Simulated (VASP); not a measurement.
# Ti4C3 (C2/m) in VASP: further runs, part 2 of 2

VASP 6.6.1. Earlier steps stand in the parts before.

## 3. Relaxation of cell and atoms, PBE

Input file INCAR:

```
ALGO = Fast ; EDIFF = 1E-6
EDIFFG = -0.01 ; ENCUT = 600
GGA = PE ; IBRION = 2
ISIF = 3 ; ISMEAR = 0
KPAR = 4 ; LASPH = True
LCHARG = False ; LREAL = False
LWAVE = False ; NELM = 100
NSW = 100 ; PREC = Accurate
SIGMA = 0.1
```

Input file KPOINTS:

```
k-points
0
Gamma
  10 10 8
```

Input file POSCAR:

```
Ti4C3
1.0
    5.5867405511     -1.5527602087      0.0000000000
    5.5867405511      1.5527602087      0.0000000000
   -2.4260317034      0.0000000000      4.6822751456
Ti C
4 3
Direct
    0.1316357920      0.1316357920      0.4598806833
    0.8683642080      0.8683642080      0.5401193167
    0.3708117407      0.3708117407      0.0232053174
    0.6291882593      0.6291882593      0.9767946826
    0.2629400852      0.2629400852      0.2672042421
    0.7370599148      0.7370599148      0.7327957579
    0.0000000000      0.0000000000      0.0000000000
```

Potentials or basis: VASP PAW PBE potentials, release 64 (Ti_sv, C).

Run with:

```bash
$ cat potpaw_PBE.64/Ti_sv/POTCAR potpaw_PBE.64/C/POTCAR > POTCAR
$ mpirun -np 4 vasp_std > vasp.out
```

OUTCAR:

```text
EDIFF = 1E-6
   EDIFFG = -0.01
   ENCUT = 600
   GGA = PE
   IBRION = 2
   ISIF = 3
   ISMEAR = 0
   LASPH = True
   LREAL = False
   NELM = 100
   NSW = 100
   PREC = Accurate

 ion  position               nearest neighbor table
   1  0.132  0.132  0.460-   6 2.08   6 2.08   5 2.13   7 2.18
   2  0.868  0.868  0.540-   5 2.08   5 2.08   6 2.13   7 2.18
   3  0.371  0.371  0.023-   5 2.13   7 2.16   7 2.16   6 2.21   6 2.21
   4  0.629  0.629  0.977-   6 2.13   7 2.16   7 2.16   5 2.21   5 2.21
   5  0.263  0.263  0.267-   2 2.08   2 2.08   3 2.13   1 2.13   4 2.21   4 2.21
   6  0.737  0.737  0.733-   1 2.08   1 2.08   4 2.13   2 2.13   3 2.21   3 2.21
   7  0.000  0.000  0.000-   4 2.16   4 2.16   3 2.16   3 2.16   1 2.18   2 2.18

  LATTYP: Found a base centered monoclinic cell.
 ALAT       =    11.1734811022
 B/A-ratio  =     0.2779366957
 C/A-ratio  =     0.4719617110
 COS(beta)  =    -0.4600459442

[... 442 lines left out ...]
  ---------------------------------------------------
  ext. energy  EPLUGINS =         0.00000000
  ---------------------------------------------------
  free energy    TOTEN  =       -64.05372114 eV

  energy without entropy =      -64.04071642  energy(sigma->0) =      -64.04721878

 E-fermi :   8.8322     XC(G=0): -12.1875

 val. band max:        8.8298664922   @ k =  -0.3000   0.1000   0.1250
 cond. band min:       8.8368357391   @ k =  -0.2000   0.1000   0.2500
 fundamental gap:      0.0069692469
 Fermi energy:         8.8321680002

 k-point     1 :       0.0000    0.0000    0.0000
  band No.  band energies     occupation
      1     -47.8329      2.00000
      2     -47.7526      2.00000
      3     -47.7466      2.00000
      4     -47.7358      2.00000
      5     -24.3502      2.00000
      6     -24.3441      2.00000
[... 925 lines left out ...]
     35      11.0111      0.00000
     36      11.2974      0.00000

 [... further k-points ...]
[... 5 lines left out ...]
  --------------------------------------------------------------------------------------
  -------------------------------------------------------------------------------------
  Total       -0.0217007     -0.0388372     -0.0369877      0.0000000      0.0000000      0.0016323
  in kB       -0.4285511     -0.7669684     -0.7304432      0.0000000      0.0000000      0.0322359
  external PRESSURE =      -0.6419876 kB  Pullay stress =       0.0000000 kB
[... 22 lines left out ...]
  FREE ENERGIE OF THE ION-ELECTRON SYSTEM (eV)
  ---------------------------------------------------
  free  energy   TOTEN  =       -64.0537211406 eV

  energy  without entropy=      -64.0407164172  energy(sigma->0) =      -64.04721878

 reached required accuracy - stopping structural energy minimisation
```

OSZICAR:

```text
N       E                     dE             d eps       ncg     rms          rms(c)
DAV:   1     0.842500643849E+03    0.84250E+03   -0.33147E+04 16344   0.226E+03
DAV:   2     0.577712653807E+02   -0.78473E+03   -0.77054E+03 16348   0.646E+02
DAV:   3    -0.712796229236E+02   -0.12905E+03   -0.12653E+03 25868   0.209E+02
[... 111 lines left out ...]
RMM:   6    -0.640537151870E+02   -0.50071E-05   -0.71048E-05 26852   0.439E-02    0.486E-03
RMM:   7    -0.640537180467E+02   -0.28597E-05   -0.36252E-05 23421   0.284E-02    0.372E-03
RMM:   8    -0.640537197458E+02   -0.16991E-05   -0.20657E-05 21443   0.214E-02    0.203E-03
RMM:   9    -0.640537204608E+02   -0.71501E-06   -0.10417E-05 19810   0.172E-02    0.587E-04
RMM:  10    -0.640537211406E+02   -0.67983E-06   -0.83088E-06 19039   0.146E-02
   7 F= -.64053721E+02 E0= -.64047219E+02  d E =-.559376E-04
```

CONTCAR:

```text
Ti4C3
   1.00000000000000
     5.5932072661896841   -1.5513741758403308    0.0022136996361320
     5.5932072661896841    1.5513741758403308    0.0022136996361320
    -2.4269740817561827    0.0000000000000000    4.6739570776166826
  Ti              C
     4     3
Direct
     0.1314761450489902    0.1314761450489902    0.4595937161120512
     0.8685238549510097    0.8685238549510097    0.5404062838879489
     0.3713701039937767    0.3713701039937767    0.0252805949932886
     0.6286298960062233    0.6286298960062233    0.9747194050067114
     0.2620889173089828    0.2620889173089828    0.2662916917408807
     0.7379110826910172    0.7379110826910172    0.7337083082591191
     0.0000000000000000    0.0000000000000000    0.0000000000000000

  0.00000000E+00  0.00000000E+00  0.00000000E+00
  0.00000000E+00  0.00000000E+00  0.00000000E+00
  0.00000000E+00  0.00000000E+00  0.00000000E+00
  0.00000000E+00  0.00000000E+00  0.00000000E+00
  0.00000000E+00  0.00000000E+00  0.00000000E+00
  0.00000000E+00  0.00000000E+00  0.00000000E+00
  0.00000000E+00  0.00000000E+00  0.00000000E+00
```

Run time: 68 min. Hardware: 4 MPI ranks of Oxide Virtual Turin-like, shared host; peak memory 0.78 GiB.

What came out:

- Free energy: -64.0537 eV
- Relaxed volume: 11.59 Å³/atom
- Relaxed cell: a = 5.804 Å, b = 5.804 Å, c = 5.267 Å, α = 116.34°, β = 116.34°, γ = 31.00°
- Space group after relaxing (to 0.1 Å): C2/m (No. 12)
- Energy gained by relaxing: 0.2 meV/atom
- Ionic steps: 7
- Pressure after relaxing: -0.1 GPa
- Largest force after relaxing: 0.009 eV/Å
- Band gap on the k mesh: zero (bands 30 and 31 overlap by 0.80 eV)

Forces on the atoms (eV/Å):
```
Ti   0.004  0.000  0.008
Ti  -0.004  0.000 -0.008
Ti  -0.004  0.000  0.000
Ti   0.004  0.000  0.000
C    0.008  0.000 -0.003
C   -0.008  0.000  0.003
C    0.000  0.000  0.000
```

Step by step:
```tsv
step	energy change (eV)	largest force (eV/Å)	pressure (GPa)	volume (Å³)
1	0.0000	0.0811	-0.12	81.24
2	-0.0010	0.0364	0.00	81.14
3	-0.0010	0.0357	0.00	81.13
4	-0.0013	0.0210	0.03	81.11
5	-0.0014	0.0215	0.04	81.09
6	-0.0014	0.0273	0.04	81.09
7	-0.0015	0.0089	-0.06	81.13
```

Final structure:
```
Ti C
1.0
     5.59321   -1.55137    0.00221
     5.59321    1.55137    0.00221
    -2.42697    0.00000    4.67396
Ti C
4 3
Direct
  0.13148 0.13148 0.45959
  0.86852 0.86852 0.54041
  0.37137 0.37137 0.02528
  0.62863 0.62863 0.97472
  0.26209 0.26209 0.26629
  0.73791 0.73791 0.73371
  0.00000 0.00000 0.00000
```

Levels at points of the mesh, in eV from the Fermi level:
| k point | band 27 | band 28 | band 29 | band 30 | band 31 | band 32 | band 33 | band 34 |
| --- | --- | --- | --- | --- | --- | --- | --- | --- |
| (0.00, 0.00, 0.00) | -1.81 | -1.44 | -0.98 | 0.59 | 0.84 | 1.05 | 1.38 | 1.39 |
| (0.50, 0.00, 0.00) | -2.46 | -1.67 | -0.79 | -0.25 | 0.27 | 0.60 | 1.61 | 1.84 |
| (0.50, 0.50, 0.00) | -1.35 | -1.32 | -1.30 | -0.74 | 0.55 | 1.41 | 2.05 | 2.32 |
| (0.00, 0.00, 0.50) | -1.78 | -1.59 | -0.53 | -0.49 | 0.41 | 1.04 | 1.43 | 1.57 |
| (0.50, 0.00, 0.50) | -2.13 | -1.52 | -1.37 | -0.81 | 0.37 | 1.68 | 2.25 | 2.25 |
| (0.50, 0.50, 0.50) | -2.04 | -2.03 | -0.75 | -0.26 | 0.21 | 1.23 | 1.37 | 1.66 |
